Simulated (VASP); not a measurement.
A run of VASP 6.6.1 is set up as follows.

Contents of INCAR:

```
PREC     = Accurate       # precision mode
ENCUT    = 600            # plane-wave cutoff, eV
EDIFF    = 1E-7           # SCF threshold, eV
ISMEAR   = 0              # smearing method
SIGMA    = 0.1            # smearing width, eV
LREAL    = F              # projectors in reciprocal space
LASPH    = T              # aspherical terms in the spheres
NELM     = 80             # most SCF steps
ALGO     = Normal         # electronic algorithm
ISIF     = 3              # what is computed and relaxed
LWAVE    = F              # write WAVECAR
LCHARG   = F              # write CHGCAR
GGA      = PE             # functional
IBRION   = 2              # ionic algorithm
NSW      = 90             # ionic steps
EDIFFG   = -0.04          # ionic threshold
```

The input KPOINTS:

```
Automatic mesh
0
Gamma
  4 4 4
```

POSCAR

```
KZnF3
1.0
    4.0474167900      0.0000000000      0.0000000000
    0.0000000000      4.0474167900      0.0000000000
    0.0000000000      0.0000000000      4.0474167900
K Zn F
1 1 3
Direct
    0.0000000000      0.0000000000      0.0000000000
    0.5000000000      0.5000000000      0.5000000000
    0.0000000000      0.5000000000      0.5000000000
    0.5000000000      0.0000000000      0.5000000000
    0.5000000000      0.5000000000      0.0000000000
```

Potentials or basis: VASP PAW PBE potentials, release 64 (K_sv, Zn, F).

The run is started by

```sh
$ cat potpaw_PBE.64/K_sv/POTCAR potpaw_PBE.64/Zn/POTCAR potpaw_PBE.64/F/POTCAR > POTCAR
$ mpirun -np 1 vasp_std > vasp.out
```

(1) Estimate the space group after relaxing (to 0.1 Å).

(2) What does it give for the relaxed volume?

(3) Estimate the relaxed cell.

Results:

(1) Pm-3m (No. 221).

(2) 14.07 Å³/atom.

(3) a = 4.128 Å, b = 4.128 Å, c = 4.128 Å, α = 90.00°, β = 90.00°, γ = 90.00°.

The PBE cell relaxation behind this (5 atoms in its input) took 18 s of wall time on one MPI rank of Intel Xeon 8481C. The host was shared, so the time is rough.
